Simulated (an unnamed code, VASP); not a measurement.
**FeCo3: VASP beside the unnamed code**

INCAR

```
SYSTEM = FeCo3
PREC = Accurate ; ENCUT = 600
EDIFF = 1E-6 ; ISMEAR = 0
SIGMA = 0.1 ; LREAL = .FALSE.
LASPH = .TRUE. ; NELM = 150
ALGO = Fast ; ISIF = 3
LWAVE = .FALSE. ; LCHARG = .FALSE.
ISPIN = 2 ; MAGMOM = 4 3 3 3
LORBIT = 11 ; LMAXMIX = 4
GGA = PE ; IBRION = 2
NSW = 90 ; EDIFFG = -0.04
```

Contents of KPOINTS:

```
Automatic mesh
0
G
  12 12 2
  0 0 0
```

POSCAR

```
FeCo3
1.0
    2.4567398900      0.0000000000      0.0000000000
   -1.2283699500      2.1275991600      0.0000000000
    0.0000000000      0.0000000000      8.1726282300
Fe Co
1 3
Direct
    0.3333333300      0.6666666700      0.0000000000
    0.3333333300      0.6666666700      0.5000000000
    0.6666666700      0.3333333300      0.2500000000
    0.6666666700      0.3333333300      0.7500000000
```

Input for the unnamed code:

```yaml
crystal:
  lattice:
    - [2.45673989, 0.0, 0.0]
    - [-1.22836995, 2.12759916, 0.0]
    - [0.0, 0.0, 8.17262823]
  atoms:
    - { symbol: Fe, position: [0.33333333, 0.66666667, 0.0], spin: 4.0 }
    - { symbol: Co, position: [0.33333333, 0.66666667, 0.5], spin: 3.0 }
    - { symbol: Co, position: [0.66666667, 0.33333333, 0.25], spin: 3.0 }
    - { symbol: Co, position: [0.66666667, 0.33333333, 0.75], spin: 3.0 }
basis:
  ecutwfc: 420
kpoints:
  mp_grid: { grid: [12, 12, 2] }
hamiltonian:
  xc: pbe
scf:
  occupations: { method: gaussian, width: 0.1 }
  lower_state_search: "off"
output:
  forces: true
  stress: true
  eigenvalues: true
  populations: true
magnetization:
  spin_polarized: true
relax:
  adjacent_minimum: "off"
  f_tol: 0.04
  max_steps: 70
  cell: { stress_tol: 0.4 }
```

Alike in both runs: task relaxation of cell and atoms; functional PBE; k mesh 12 × 12 × 2; occupations gaussian, width 0.1 eV; collinear spin.

|  | VASP | unnamed code |
| --- | --- | --- |
| version | VASP 6.6.1 | unnamed code |
| potentials or method | VASP PAW PBE potentials, release 64 (Fe, Co), cutoff 600 eV | scalar-relativistic, plane waves, PAW |
| valence electrons in the cell | 35 | 67 |

The unnamed code gave:

| Quantity | Value |
| --- | --- |
| gap on the k mesh at the Fermi level, each at its own relaxed structure (eV) | none |
| net moment per atom (μB) | 1.81 |
| size of the moment on the site where the two differ most (μB) | 1.71 |
| relaxed volume (Å³/atom) | 11.08 |
| relaxed cell length with the largest relative difference (Å) | 8.236 |

Q: What did VASP give for the same quantities?

A: gap on the k mesh at the Fermi level, each at its own relaxed structure (eV): none; net moment per atom (μB): 1.80; size of the moment on the site where the two differ most (μB): 1.63; relaxed volume (Å³/atom): 11.05; relaxed cell length with the largest relative difference (Å): 8.216.

Site moments also hang on the region over which each program counts them. A gap of «none» marks a metal or a gap that the smearing closes. VASP's potentials hold 35 valence electrons a cell and the unnamed code's 67, so a difference there can come from the potentials and not from the codes.

The k mesh is coarse, so the values compare programs but aren't converged.

Run times:

- unnamed code: 50 s of wall time on 4 threads of an Intel Xeon at 2.7 GHz, started by `dft run input.yaml --threads 4 --pin off --max-ram 8192MiB --backend cpu --events-out ev --progress --plain --runs-dir out`.

Each run was timed once on a host shared with other jobs, which can slow it. The unnamed code's time covers its whole relaxation, of 5 steps. The unnamed code was a development build. These times show the scale of the cost.
